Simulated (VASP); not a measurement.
# RuBrF in VASP: single point with r2SCANh

Aim: the single point of RuBrF with r2SCANh.

Everything below comes from runs of VASP 6.6.1. Logs are shortened: lines on timing, memory, paths and dates and some standing lists are left out, and cuts for length are marked.

### Step 1. The cell of the first run

The cell holds a slab with vacuum, 3 atoms: a = 3.443 Å, b = 3.443 Å, c = 29.719 Å, α = 90.00°, β = 90.00°, γ = 120.00°.

### Step 2. Single point, r2SCANh

POSCAR

```
RuBrF
1.0
    3.4431598613      0.0000000000      0.0000000000
   -1.7215799306      2.9818639092      0.0000000000
    0.0000000000      0.0000000000     29.7193855216
Ru F Br
1 1 1
Direct
    0.3333333333      0.6666666667      0.3017797664
    0.6666666667      0.3333333333      0.3480756907
    0.6666666667      0.3333333333      0.2586424653
```

INCAR.step1

```
SYSTEM = RuBrF
PREC = Accurate
ENCUT = 520
EDIFF = 1E-5
ISMEAR = 0
SIGMA = 0.01
LREAL = .False.
LASPH = .True.
NELM = 60
ALGO = Normal
ISIF = 2
LWAVE = .True.
LCHARG = .False.
LDIPOL = .True.
IDIPOL = 3
DIPOL = 0.5 0.5 0.303
NBANDS = 21
GGA = PE
```

INCAR.step2

```
SYSTEM = RuBrF
PREC = Accurate
ENCUT = 520
EDIFF = 1E-7
ISMEAR = 0
SIGMA = 0.01
LREAL = .False.
LASPH = .True.
NELM = 60
ALGO = Normal
ISIF = 2
LWAVE = .False.
LCHARG = .False.
LDIPOL = .True.
IDIPOL = 3
DIPOL = 0.5 0.5 0.303
METAGGA = R2SCAN
LHFCALC = .True.
AEXX = 0.1
LMIXTAU = .True.
PRECFOCK = Normal
NBANDS = 21
ISTART = 1
```

KPOINTS

```
regular mesh
0
Gamma
  6 6 1
  0 0 0
```

Potentials or basis: VASP PAW PBE potentials, release 64 (Ru_pv, F, Br).

On the command line:

```bash
> cat potpaw_PBE.64/Ru_pv/POTCAR potpaw_PBE.64/F/POTCAR potpaw_PBE.64/Br/POTCAR > POTCAR
> cp INCAR.step1 INCAR
> mpirun -np 1 vasp_std > vasp.out
> cp INCAR.step2 INCAR
> mpirun -np 1 vasp_std > vasp.out
```

OUTCAR:

```text
SYSTEM = RuBrF
   PREC = Accurate
   ENCUT = 520
   EDIFF = 1E-7
   ISMEAR = 0
   LREAL = .False.
   LASPH = .True.
   NELM = 60
   ISIF = 2
   METAGGA = R2SCAN
   LHFCALC = .True.
   AEXX = 0.1
   PRECFOCK = Normal
   ISTART = 1

 ion  position               nearest neighbor table
   1  0.333  0.667  0.302-   3 2.37   3 2.37   3 2.37   2 2.42   2 2.42   2 2.42
   2  0.667  0.333  0.348-   1 2.42   1 2.42   1 2.42
   3  0.667  0.333  0.259-   1 2.37   1 2.37   1 2.37

  LATTYP: Found a hexagonal cell.
 ALAT       =     3.4431598613
 C/A-ratio  =     8.6314277346

  Lattice vectors:

 A1 = (   3.4431598613,   0.0000000000,   0.0000000000)
 A2 = (  -1.7215799306,   2.9818639092,   0.0000000000)
 A3 = (   0.0000000000,   0.0000000000,  29.7193855216)

Analysis of symmetry for initial positions (statically):
=====================================================================
 Subroutine PRICEL returns:
 Original cell was already a primitive cell.

 Routine SETGRP: Setting up the symmetry group for a
 hexagonal supercell.

 Subroutine GETGRP returns: Found  6 space group operations
 (whereof  6 operations were pure point group operations)
 out of a pool of 24 trial point group operations.

The static configuration has the point symmetry C_3v.

Analysis of symmetry for dynamics (positions and initial velocities):
=====================================================================
 Subroutine PRICEL returns:
 Original cell was already a primitive cell.

 Routine SETGRP: Setting up the symmetry group for a
 hexagonal supercell.

 Subroutine GETGRP returns: Found  6 space group operations
 (whereof  6 operations were pure point group operations)
 out of a pool of 24 trial point group operations.

The dynamic configuration has the point symmetry C_3v.

 Subroutine INISYM returns: Found  6 space group operations
 (whereof  6 operations are pure point group operations),
 and found     1 'primitive' translations

----------------------------------------------------------------------------------------

                                     Primitive cell

  volume of cell :     305.1299

  direct lattice vectors                    reciprocal lattice vectors
     3.443159861  0.000000000  0.000000000     0.290430895  0.167680355  0.000000000
    -1.721579931  2.981863909  0.000000000     0.000000000  0.335360711  0.000000000
     0.000000000  0.000000000 29.719385522     0.000000000  0.000000000  0.033648071

  length of vectors
     3.443159861  3.443159861 29.719385522     0.335360711  0.335360711  0.033648071

  position of ions in fractional coordinates (direct lattice)
     0.333333333  0.666666667  0.301779766
     0.666666667  0.333333333  0.348075691
     0.666666667  0.333333333  0.258642465

  ion indices of the primitive-cell ions
   primitive index   ion index
                 1           1
                 2           2
                 3           3

----------------------------------------------------------------------------------------

 KPOINTS: regular mesh

Automatic generation of k-mesh.
 Grid dimensions read from file:
 generate k-points for:    6    6    1

 Generating k-lattice:

  Cartesian coordinates                     Fractional coordinates (reciprocal lattice)
     0.048405149  0.027946726  0.000000000     0.166666667  0.000000000  0.000000000
     0.000000000  0.055893452  0.000000000     0.000000000  0.166666667  0.000000000
     0.000000000  0.000000000  0.033648071     0.000000000  0.000000000  1.000000000

  Length of vectors
     0.055893452  0.055893452  0.033648071

  Shift w.r.t. Gamma in fractional coordinates (k-lattice)
     0.000000000  0.000000000  0.000000000

 Subroutine IBZKPT returns following result:
 ===========================================

 Found      7 irreducible k-points:

 Following reciprocal coordinates:
            Coordinates               Weight
  0.000000  0.000000  0.000000      1.000000
  0.166667  0.000000  0.000000      6.000000
  0.333333  0.000000  0.000000      6.000000
  0.500000  0.000000  0.000000      3.000000
  0.166667  0.166667  0.000000      6.000000
  0.333333  0.166667  0.000000     12.000000
  0.333333  0.333333  0.000000      2.000000
   k-points           NKPTS =      7   k-points in BZ     NKDIM =     36   number of bands    NBANDS=     21
   number of dos      NEDOS =    301   number of ions     NIONS =      3
   total plane-waves  NPLWV = 175616
   dimension x,y,z NGX =    28 NGY =   28 NGZ =  224
   dimension x,y,z NGXF=    56 NGYF=   56 NGZF=  448
   ions per type =               1   1   1
   NGX,Y,Z   is equivalent  to a cutoff of  13.52, 13.52, 12.53 a.u.
   NGXF,Y,Z  is equivalent  to a cutoff of  27.04, 27.04, 25.06 a.u.
 SYSTEM =  RuBrF
   PREC   = accura    normal or accurate (medium, high low for compatibility)
   ISTART =      1    job   : 0-new  1-cont  2-samecut
   ICHARG =      0    charge: 1-file 2-atom 10-const
   ISPIN  =      1    spin polarized calculation?
   LNONCOLLINEAR =      F non collinear calculations
   LSORBIT =      F    spin-orbit coupling
   LASPH  =      T    aspherical Exc in radial PAW
   ENCUT  =  520.0 eV  38.22 Ry    6.18 a.u.   6.40  6.40 55.26*2*pi/ulx,y,z
   NELM   =     60;   NELMIN=  2; NELMDL=  0     # of ELM steps
   EDIFF  = 0.1E-06   stopping-criterion for ELM
   LREAL  =      F    real-space projection
   EDIFFG = 0.1E-05   stopping-criterion for IOM
   NSW    =      0    number of steps for IOM
   IBRION =     -1    ionic relax: 0-MD 1-quasi-New 2-CG
   NFREE  =      0    steps in history (QN), initial steepest desc. (CG)
   ISIF   =      2    stress and relaxation
   ISYM   =      3    0-nonsym 1-usesym 2-fastsym
   POTIM  = 0.5000    time-step for ionic-motion
   TEBEG  =    0.0;   TEEND  =   0.0 temperature during run
   PSTRESS=    0.0 pullay stress
   NELECT =      28.0000    total number of electrons
   NUPDOWN=      -1.0000    fix difference up-down
   EMIN   =  10.00;   EMAX   =-10.00  energy-range for DOS
   EFERMI =   0.00;   METHOD = LEGACY
   ISMEAR =     0;   SIGMA  =   0.01  broadening in eV -4-tet -1-fermi 0-gaus
   EFERMI_NEDOS =   21; number of points for ismear=-14 and -15
   IALGO  =     38    algorithm
   IMIX   =      1    mixing-type and parameters
     AMIX     =   0.40;   BMIX     =  1.00
     AMIX_MAG =   1.60;   BMIX_MAG =  1.00
  volume/ion in A,a.u.               =     101.71       686.37
  Fermi-wavevector in a.u.,A,eV,Ry     =   0.738413  1.395398  7.418624  0.545253
  Thomas-Fermi vector in A             =   1.832329
   LORBIT       =      0    0 simple, 1 ext, 2 COOP (PROOUT), +10 PAW based schemes
   METAGGA = R2SCAN    functional components
   LHFCALC =     T    Hartree Fock is set to
   PRECFOCK=normal    Normal, Fast or Accurate (Low or Medium for compatibility)
   ENCUT4O =  -1.0   cutoff for four orbital integrals eV
   NKREDX  =     1    reduce k-point grid by
   NKREDY  =     1    reduce k-point grid by
   NKREDZ  =     1    reduce k-point grid by
   AEXX    =    0.1000 exact exchange contribution
   HFSCREEN=    0.0000 screening length (either q_TF or 0.3 A-1)
   HFSCREENC=   0.0000 screening length for correlation (either q_TF or 0.3 A-1)
   ENCUTFOCK=  -1.0 apply spherical cutoff to Coloumb kernel
   IVDW    =     0    specifies the selected vdW correction
   LEPSILON=     F    determine dielectric tensor
   LRPA    =     F    only Hartree local field effects (RPA)
 non-spin polarized calculation
 Gauss-broadening in eV      SIGMA  =   0.01
  energy-cutoff  :      520.00
  volume of cell :      305.13
 maximum number of plane-waves:      8281
 NGX is ok and might be reduce to    28
  NGX = 20; NGY = 20; NGZ =180

 number of electron      27.9999991 magnetization

 dipolmoment           0.000000      0.000000      0.240412 electrons x Angstroem

 Free energy of the ion-electron system (eV)
  ---------------------------------------------------
  ext. energy  EPLUGINS =         0.00000000
  ---------------------------------------------------
  free energy    TOTEN  =       -41.77890417 eV

  energy without entropy =      -41.77890417  energy(sigma->0) =      -41.77890417

 E-fermi :  -4.6760     XC(G=0):  -1.9462

 val. band max:       -4.7831495076   @ k =   0.3333   0.3333   0.0000
 cond. band min:      -3.0328982414   @ k =   0.3333   0.0000   0.0000
 fundamental gap:      1.7502512662
 Fermi energy:        -4.6760000405

 k-point     1 :       0.0000    0.0000    0.0000
  band No.  band energies     occupation
      1     -49.3604      2.00000
      2     -49.1047      2.00000
      3     -49.1047      2.00000
      4     -28.3441      2.00000
      5     -23.5373      2.00000
      6     -11.8302      2.00000
[... 13 lines left out ...]
     20       1.0234      0.00000
     21       2.1999      0.00000

 k-point     2 :       0.1667    0.0000    0.0000
  band No.  band energies     occupation
      1     -49.3566      2.00000
      2     -49.1249      2.00000
      3     -49.1092      2.00000
      4     -28.3214      2.00000
      5     -23.3743      2.00000
      6     -11.6140      2.00000
[... 13 lines left out ...]
     20       1.5160      0.00000
     21       2.6720      0.00000

 k-point     3 :       0.3333    0.0000    0.0000
  band No.  band energies     occupation
      1     -49.3490      2.00000
      2     -49.1649      2.00000
      3     -49.1183      2.00000
      4     -28.2773      2.00000
      5     -23.0209      2.00000
      6     -12.0523      2.00000
[... 13 lines left out ...]
     20       2.5646      0.00000
     21       3.3125      0.00000

 k-point     4 :       0.5000    0.0000    0.0000
  band No.  band energies     occupation
      1     -49.3452      2.00000
      2     -49.1848      2.00000
      3     -49.1229      2.00000
      4     -28.2562      2.00000
      5     -22.8279      2.00000
      6     -12.5334      2.00000
[... 13 lines left out ...]
     20       3.8597      0.00000
     21       4.2539      0.00000

 k-point     5 :       0.1667    0.1667    0.0000
  band No.  band energies     occupation
      1     -49.3509      2.00000
      2     -49.1513      2.00000
      3     -49.1197      2.00000
      4     -28.2881      2.00000
      5     -23.1137      2.00000
      6     -11.7243      2.00000
[... 13 lines left out ...]
     20       2.4156      0.00000
     21       3.4295      0.00000

 k-point     6 :       0.3333    0.1667    0.0000
  band No.  band energies     occupation
      1     -49.3452      2.00000
      2     -49.1751      2.00000
      3     -49.1328      2.00000
      4     -28.2562      2.00000
      5     -22.8310      2.00000
      6     -12.2526      2.00000
[... 13 lines left out ...]
     20       3.8298      0.00000
     21       4.4047      0.00000

 k-point     7 :       0.3333    0.3333    0.0000
  band No.  band energies     occupation
      1     -49.3431      2.00000
      2     -49.1682      2.00000
      3     -49.1522      2.00000
      4     -28.2459      2.00000
      5     -22.7341      2.00000
      6     -12.0541      2.00000
[... 13 lines left out ...]
     20       5.0970      0.00000
     21       5.1383      0.00000

------------------------ aborting loop because EDIFF is reached ----------------------------------------

 vacuum level on the upper side and lower side of the slab       (xc-potential included)         2.078        -2.084

  FORCE on cell =-STRESS in cart. coord.  units (eV):
  Direction    XX          YY          ZZ          XY          YZ          ZX
  --------------------------------------------------------------------------------------
  -------------------------------------------------------------------------------------
  Total       -0.0684832     -0.0684832      0.0697173     -0.0000000      0.0000000     -0.0000000
  in kB       -0.3595917     -0.3595917      0.3660717     -0.0000000      0.0000000     -0.0000000
  external PRESSURE =      -0.1177039 kB  Pullay stress =       0.0000000 kB

 VOLUME and BASIS-vectors are now :
 -----------------------------------------------------------------------------
  energy-cutoff  :      520.00
  volume of cell :      305.13
      direct lattice vectors                 reciprocal lattice vectors
     3.443159861  0.000000000  0.000000000     0.290430895  0.167680355  0.000000000
    -1.721579931  2.981863909  0.000000000     0.000000000  0.335360711  0.000000000
     0.000000000  0.000000000 29.719385522     0.000000000  0.000000000  0.033648071

 POSITION                                       TOTAL-FORCE (eV/Angst)
 -----------------------------------------------------------------------------------
     -0.00000      1.98791      8.96871         0.000000     -0.000000      0.264613
      1.72158      0.99395     10.34460        -0.000000      0.000000     -0.074535
      1.72158      0.99395      7.68670         0.000000     -0.000000     -0.190078
 -----------------------------------------------------------------------------------
    total drift:                               -0.000001      0.000001     -0.000847

  FREE ENERGIE OF THE ION-ELECTRON SYSTEM (eV)
  ---------------------------------------------------
  free  energy   TOTEN  =       -41.7789041717 eV

  energy  without entropy=      -41.7789041717  energy(sigma->0) =      -41.77890417

 vacuum level on the upper side and lower side of the slab         3.905        -0.335
```

It took 51 min on 1 thread of Intel Xeon Platinum 8259CL at 2.50GHz (Skylake/Cascade Lake), shared host; peak memory 0.56 GiB.

Results:

* Free energy: -41.7789 eV
* Largest force: 0.265 eV/Å
* Band gap on the k mesh: 1.75 eV (least direct gap 1.90 eV)

Forces in eV/Å, atoms in the order of the input:
```
Ru   0.000  0.000  0.265
F    0.000  0.000 -0.075
Br   0.000  0.000 -0.190
```

Caveat: the PAW data sets were made with another functional, which shifts forces and pressure a little.
